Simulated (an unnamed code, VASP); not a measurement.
**BiRu: VASP beside the unnamed code**

```
Bi Ru
1.0
     5.41713    0.00000    0.00000
     0.00000    5.41713    0.00000
     0.00000    0.00000    5.41713
Bi Ru
4 4
Cartesian
  0.9127 0.9127 0.9127
  1.7958 4.5044 3.6213
  3.6213 1.7958 4.5044
  4.5044 3.6213 1.7958
  4.5722 4.5722 4.5722
  3.5535 0.8449 1.8636
  1.8636 3.5535 0.8449
  0.8449 1.8636 3.5535
```

Alike in both runs: functional PBE; k mesh 4 × 4 × 4; occupations gaussian, width 0.1 eV; no spin polarisation.

The unnamed code relaxed the structure, and its values are those at the end. VASP's run is a single point on that final structure, the one shown.

```csv
,VASP,unnamed code
version,VASP 6.6.1,unnamed code
potentials or method,"VASP PAW PBE potentials, release 64 (Bi_d, Ru_pv)","scalar-relativistic, plane waves, PAW"
plane-wave cutoff (eV),520,420
valence electrons in the cell,116,124
```

The unnamed code gave:

| Item | Value |
| --- | --- |
| gap on the k mesh at the Fermi level (eV) | none |
| pressure (GPa) | 0.0 |
| rms of the force components (eV/Å) | 0.005 |

**Question.** Estimate VASP's values.

**Answer.** gap on the k mesh at the Fermi level (eV): none; pressure (GPa): 0.0; rms of the force components (eV/Å): 0.008.

A gap of «none» marks a metal or a gap that the smearing closes. With one functional, cell and mesh, what is left measures potentials, basis and numerics. VASP's potentials hold 116 valence electrons a cell and the unnamed code's 124, so a difference there can come from the potentials and not from the codes.

Neither program's run includes spin-orbit coupling.

Time and hardware:

|  | VASP | unnamed code |
| --- | --- | --- |
| wall time | not given | 66 s |
| run on | 1 core | 1 thread |
| processor | Intel Xeon 6975P-C (Granite Rapids) | Intel Xeon 6975P-C (Granite Rapids) |
| launch command | `mpirun -np 1 vasp_std > vasp.out` | `dft run input.yaml --threads 1 --pin off --max-ram 2560MiB --backend cpu --events-out ev --progress --plain --runs-dir out` |

Each run was timed once on a host shared with other jobs, which can slow it. The unnamed code's time covers its whole relaxation, of 6 steps. The unnamed code was a development build. These times show the scale of the cost.
